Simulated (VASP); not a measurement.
# Hg (R-3m) in VASP: relaxation of cell and atoms with PBEsol

Aim: the relaxation of cell and atoms of Hg with PBEsol.

Program: VASP 6.6.1. These are calculated values, not measurements. Logs are shortened: lines on timing, memory, paths and dates and some standing lists are left out, and cuts for length are marked.

**1. The cell of the first run**

The structure is trigonal, space group R-3m (No. 166). The conventional cell has a = 4.214 Å, b = 4.214 Å, c = 5.758 Å, α = 90.00°, β = 90.00°, γ = 120.00°. Within 4.3 Å of Hg (site symmetry -3m) lie 12 Hg at 3.10 to 4.21 Å.

**2. Relaxation of cell and atoms, PBEsol**

INCAR reads:

```
PREC     = Accurate       # precision mode
ENCUT    = 550            # plane-wave cutoff, eV
EDIFF    = 1E-7           # SCF threshold, eV
ISMEAR   = 0              # smearing method
SIGMA    = 0.1            # smearing width, eV
LREAL    = False          # projectors in reciprocal space
LASPH    = True           # aspherical terms in the spheres
NELM     = 120            # most SCF steps
ALGO     = Normal         # electronic algorithm
ISIF     = 3              # what is computed and relaxed
LWAVE    = False          # write WAVECAR
LCHARG   = False          # write CHGCAR
GGA      = PS             # functional
IBRION   = 2              # ionic algorithm
NSW      = 70             # ionic steps
EDIFFG   = -0.005         # ionic threshold
GGA_COMPAT= False        
NELMIN   = 4
```

KPOINTS reads:

```
Automatic mesh
0
Gamma
  12 12 12
```

POSCAR reads:

```
Hg
1.0
    2.1071215123      1.2165471723      1.9192242354
   -2.1071215123      1.2165471723      1.9192242354
    0.0000000000     -2.4330943447      1.9192242354
Hg
1
Direct
    0.0000000000      0.0000000000      0.0000000000
```

Potentials or basis: VASP PAW PBE potentials, release 64 (Hg_sv_GW).

Started as:

```bash
cat potpaw_PBE.64/Hg_sv_GW/POTCAR > POTCAR
mpirun -np 1 vasp_std > vasp.out
```

OUTCAR:

```text
PREC = Accurate
   ENCUT = 550
   EDIFF = 1E-7
   ISMEAR = 0
   LREAL = False
   LASPH = True
   NELM = 120
   ISIF = 3
   GGA = PS
   IBRION = 2
   NSW = 70
   EDIFFG = -0.005
   NELMIN = 4

 ion  position               nearest neighbor table
   1  0.000  0.000  0.000-

  LATTYP: Found a trigonal (rhomboedric) cell.
 ALAT       =     3.0989304213
 COS(alpha) =     0.0753326841

  Lattice vectors:

 A1 = (   2.1071215123,   1.2165471723,   1.9192242354)
 A2 = (  -2.1071215123,   1.2165471723,   1.9192242354)
 A3 = (   0.0000000000,  -2.4330943447,   1.9192242354)

Analysis of symmetry for initial positions (statically):
=====================================================================
 Subroutine PRICEL returns:
 Original cell was already a primitive cell.

 Routine SETGRP: Setting up the symmetry group for a
 trigonal (rhombohedral) supercell.

 Subroutine GETGRP returns: Found 12 space group operations
 (whereof 12 operations were pure point group operations)
 out of a pool of 12 trial point group operations.

The static configuration has the point symmetry D_3d.

Analysis of symmetry for dynamics (positions and initial velocities):
=====================================================================
 Subroutine PRICEL returns:
 Original cell was already a primitive cell.

 Routine SETGRP: Setting up the symmetry group for a
 trigonal (rhombohedral) supercell.

 Subroutine GETGRP returns: Found 12 space group operations
 (whereof 12 operations were pure point group operations)
 out of a pool of 12 trial point group operations.

The dynamic configuration has the point symmetry D_3d.

 Subroutine INISYM returns: Found 12 space group operations
 (whereof 12 operations are pure point group operations),
 and found     1 'primitive' translations

----------------------------------------------------------------------------------------

                                     Primitive cell

  volume of cell :      29.5186

  direct lattice vectors                    reciprocal lattice vectors
     2.107121512  1.216547172  1.919224235     0.237290539  0.136999757  0.173681286
    -2.107121512  1.216547172  1.919224235    -0.237290539  0.136999757  0.173681286
     0.000000000 -2.433094345  1.919224235     0.000000000 -0.273999513  0.173681286

  length of vectors
     3.098930421  3.098930421  3.098930421     0.324408573  0.324408573  0.324408573

  position of ions in fractional coordinates (direct lattice)
     0.000000000  0.000000000  0.000000000

  ion indices of the primitive-cell ions
   primitive index   ion index
                 1           1

----------------------------------------------------------------------------------------

 KPOINTS: Automatic mesh

Automatic generation of k-mesh.
 Grid dimensions read from file:
 generate k-points for:   12   12   12

 Generating k-lattice:

  Cartesian coordinates                     Fractional coordinates (reciprocal lattice)
     0.019774212  0.011416646  0.014473441     0.083333333  0.000000000  0.000000000
    -0.019774212  0.011416646  0.014473441     0.000000000  0.083333333  0.000000000
     0.000000000 -0.022833293  0.014473440     0.000000000  0.000000000  0.083333333

  Length of vectors
     0.027034048  0.027034048  0.027034048

  Shift w.r.t. Gamma in fractional coordinates (k-lattice)
     0.000000000  0.000000000  0.000000000

 Subroutine IBZKPT returns following result:
 ===========================================

 Found    189 irreducible k-points:

 Following reciprocal coordinates:
            Coordinates               Weight
  0.000000  0.000000  0.000000      1.000000
  0.083333  0.000000  0.000000      6.000000
  0.166667 -0.000000  0.000000      6.000000
  0.250000  0.000000  0.000000      6.000000
  0.333333  0.000000  0.000000      6.000000
  0.416667  0.000000  0.000000      6.000000
[... 16 lines left out ...]
  0.500000  0.166667  0.000000     12.000000
 -0.416667  0.166667 -0.000000     12.000000
 [... further k-points ...]
   k-points           NKPTS =    189   k-points in BZ     NKDIM =    189   number of bands    NBANDS=     14
   number of dos      NEDOS =    301   number of ions     NIONS =      1
   total plane-waves  NPLWV =  13824
   dimension x,y,z NGX =    24 NGY =   24 NGZ =   24
   dimension x,y,z NGXF=    48 NGYF=   48 NGZF=   48
   ions per type =               1
   NGX,Y,Z   is equivalent  to a cutoff of  12.88, 12.88, 12.88 a.u.
   NGXF,Y,Z  is equivalent  to a cutoff of  25.75, 25.75, 25.75 a.u.
 SYSTEM =  unknown system
   PREC   = accura    normal or accurate (medium, high low for compatibility)
   ISTART =      0    job   : 0-new  1-cont  2-samecut
   ICHARG =      2    charge: 1-file 2-atom 10-const
   ISPIN  =      1    spin polarized calculation?
   LNONCOLLINEAR =      F non collinear calculations
   LSORBIT =      F    spin-orbit coupling
   LASPH  =      T    aspherical Exc in radial PAW
   ENCUT  =  550.0 eV  40.42 Ry    6.36 a.u.   5.93  5.93  5.93*2*pi/ulx,y,z
   NELM   =    120;   NELMIN=  4; NELMDL= -5     # of ELM steps
   EDIFF  = 0.1E-06   stopping-criterion for ELM
   LREAL  =      F    real-space projection
   EDIFFG = -.5E-02   stopping-criterion for IOM
   NSW    =     70    number of steps for IOM
   IBRION =      2    ionic relax: 0-MD 1-quasi-New 2-CG
   NFREE  =      1    steps in history (QN), initial steepest desc. (CG)
   ISIF   =      3    stress and relaxation
   ISYM   =      2    0-nonsym 1-usesym 2-fastsym
   POTIM  = 0.5000    time-step for ionic-motion
   TEBEG  =    0.0;   TEEND  =   0.0 temperature during run
   PSTRESS=    0.0 pullay stress
   NELECT =      20.0000    total number of electrons
   NUPDOWN=      -1.0000    fix difference up-down
   EMIN   =  10.00;   EMAX   =-10.00  energy-range for DOS
   EFERMI =   0.00;   METHOD = LEGACY
   ISMEAR =     0;   SIGMA  =   0.10  broadening in eV -4-tet -1-fermi 0-gaus
   EFERMI_NEDOS =   21; number of points for ismear=-14 and -15
   IALGO  =     38    algorithm
   IMIX   =      4    mixing-type and parameters
     AMIX     =   0.40;   BMIX     =  1.00
     AMIX_MAG =   1.60;   BMIX_MAG =  1.00
  volume/ion in A,a.u.               =      29.52       199.20
  Fermi-wavevector in a.u.,A,eV,Ry     =   1.437870  2.717181 28.129644  2.067471
  Thomas-Fermi vector in A             =   2.556900
   LORBIT       =      0    0 simple, 1 ext, 2 COOP (PROOUT), +10 PAW based schemes
   GGA     = PS    functional components
   LHFCALC =     F    Hartree Fock is set to
   AEXX    =    0.0000 exact exchange contribution
   IVDW    =     0    specifies the selected vdW correction
   LEPSILON=     F    determine dielectric tensor
   LRPA    =     F    only Hartree local field effects (RPA)
 conjugate gradient relaxation of ions
 non-spin polarized calculation
 Gauss-broadening in eV      SIGMA  =   0.10
  energy-cutoff  :      550.00
  volume of cell :       29.52
 maximum number of plane-waves:       878
   NGX = 11   NGY = 11   NGZ = 11

--------------------------------------- Ionic step        1  -------------------------------------------

 number of electron      19.9999990 magnetization

 Free energy of the ion-electron system (eV)
  ---------------------------------------------------
  ext. energy  EPLUGINS =         0.00000000
  ---------------------------------------------------
  free energy    TOTEN  =        -0.52569411 eV

  energy without entropy =       -0.52432345  energy(sigma->0) =       -0.52500878

------------------------ aborting loop because EDIFF is reached ----------------------------------------

  FORCE on cell =-STRESS in cart. coord.  units (eV):
  Direction    XX          YY          ZZ          XY          YZ          ZX
  --------------------------------------------------------------------------------------
  -------------------------------------------------------------------------------------
  Total       -0.6323889     -0.6323889     -0.6798230     -0.0000000      0.0000000      0.0000000
  in kB      -34.3241144    -34.3241144    -36.8986899     -0.0000000      0.0000000      0.0000000
  external PRESSURE =     -35.1823062 kB  Pullay stress =       0.0000000 kB
[... 160 lines left out ...]
  energy  without entropy=       -0.5766167646  energy(sigma->0) =       -0.57715018

--------------------------------------- Ionic step        6  -------------------------------------------

 number of electron      20.0000006 magnetization

 Free energy of the ion-electron system (eV)
  ---------------------------------------------------
  ext. energy  EPLUGINS =         0.00000000
  ---------------------------------------------------
  free energy    TOTEN  =        -0.57768719 eV

  energy without entropy =       -0.57661659  energy(sigma->0) =       -0.57715189

 E-fermi :   5.0484     XC(G=0): -10.9911

 val. band max:        4.9782568632   @ k =  -0.4167   0.4167   0.2500
 cond. band min:       5.0793953282   @ k =   0.4167   0.0833   0.0000
 fundamental gap:      0.1011384649
 Fermi energy:         5.0484230339

 k-point     1 :       0.0000    0.0000    0.0000
  band No.  band energies     occupation
      1    -109.9916      2.00000
      2     -58.2503      2.00000
      3     -58.2462      2.00000
      4     -58.2462      2.00000
      5      -3.6839      2.00000
      6      -3.0929      2.00000
      7      -3.0929      2.00000
      8      -0.8245      2.00000
      9      -0.8245      2.00000
     10      -0.7828      2.00000
     11      15.3070      0.00000
     12      15.3388      0.00000
     13      15.3388      0.00000
     14      19.0994      0.00000
[... 375 lines left out ...]
 k-point    24 :      -0.4167    0.1667   -0.0000
  band No.  band energies     occupation
      1    -109.9896      2.00000
      2     -58.3022      2.00000
      3     -58.2582      2.00000
      4     -58.2423      2.00000
      5      -2.8347      2.00000
      6      -2.3184      2.00000
      7      -1.8039      2.00000
      8      -1.4176      2.00000
      9      -0.9291      2.00000
     10       1.5117      2.00000
     11       5.1937      0.03996
     12      14.1881      0.00000
     13      18.9630      0.00000
     14      19.3446      0.00000

 [... further k-points ...]
[... 5 lines left out ...]
  --------------------------------------------------------------------------------------
  -------------------------------------------------------------------------------------
  Total       -0.0009170     -0.0009170     -0.0003759      0.0000000      0.0000000      0.0000000
  in kB       -0.0575345     -0.0575345     -0.0235866      0.0000000      0.0000000      0.0000000
  external PRESSURE =      -0.0462185 kB  Pullay stress =       0.0000000 kB
[... 16 lines left out ...]
  FREE ENERGIE OF THE ION-ELECTRON SYSTEM (eV)
  ---------------------------------------------------
  free  energy   TOTEN  =        -0.5776871937 eV

  energy  without entropy=       -0.5766165873  energy(sigma->0) =       -0.57715189

 reached required accuracy - stopping structural energy minimisation
```

Run time: 2.4 min. Hardware: 1 thread of Intel Xeon Platinum 8488C (Sapphire Rapids), shared host; peak memory 0.24 GiB.

Results:

```yaml
Free_energy: -0.5777 eV
Relaxed_volume: 25.53 Å³/atom
Relaxed_cell: a = 2.952 Å, b = 2.952 Å, c = 2.952 Å, α = 85.82°, β = 85.82°, γ = 85.82°
Space_group_after_relaxing_to_0.1_Å: R-3m (No. 166)
Energy_gained_by_relaxing: 52.0 meV/atom
Ionic_steps: 6
Pressure_after_relaxing: 0.0 GPa
Band_gap_on_the_k_mesh: zero (bands 10 and 11 overlap by 5.52 eV)
```

Step by step:
```tsv
step	energy change (eV)	largest force (eV/Å)	pressure (GPa)	volume (Å³)
1	0.0000	0.0000	-3.52	29.52
2	-0.0445	0.0000	-1.69	26.84
3	-0.0516	0.0000	0.49	25.25
4	-0.0520	0.0000	-0.07	25.58
5	-0.0520	0.0000	0.04	25.51
6	-0.0520	0.0000	0.00	25.53
```

Final structure:
```
Hg
1.0
     2.01008    1.16052    1.82438
    -2.01008    1.16052    1.82438
     0.00000   -2.32104    1.82438
Hg
1
Direct
  0.00000 0.00000 0.00000
```

Levels at points of the mesh, in eV from the Fermi level:
```csv
k point,band 7,band 8,band 9,band 10,band 11,band 12,band 13,band 14
"(0.00, 0.00, 0.00)",-8.14,-5.87,-5.87,-5.83,10.26,10.29,10.29,14.05
"(0.50, 0.00, 0.00)",-6.58,-6.50,-5.80,-2.60,-1.93,13.23,13.36,15.22
"(0.50, 0.50, 0.00)",-6.45,-6.41,-5.19,0.92,0.99,2.03,7.64,15.54
"(0.50, 0.50, 0.50)",-7.53,-5.15,-5.15,3.59,4.99,5.56,5.56,8.65
```

Caveat: the PAW data sets were made with another functional, which shifts forces and pressure a little; spin-orbit coupling is left out, which moves the levels of the heavy elements.

The gap in the log of VASP goes by the Fermi energy; the results here count the filled bands.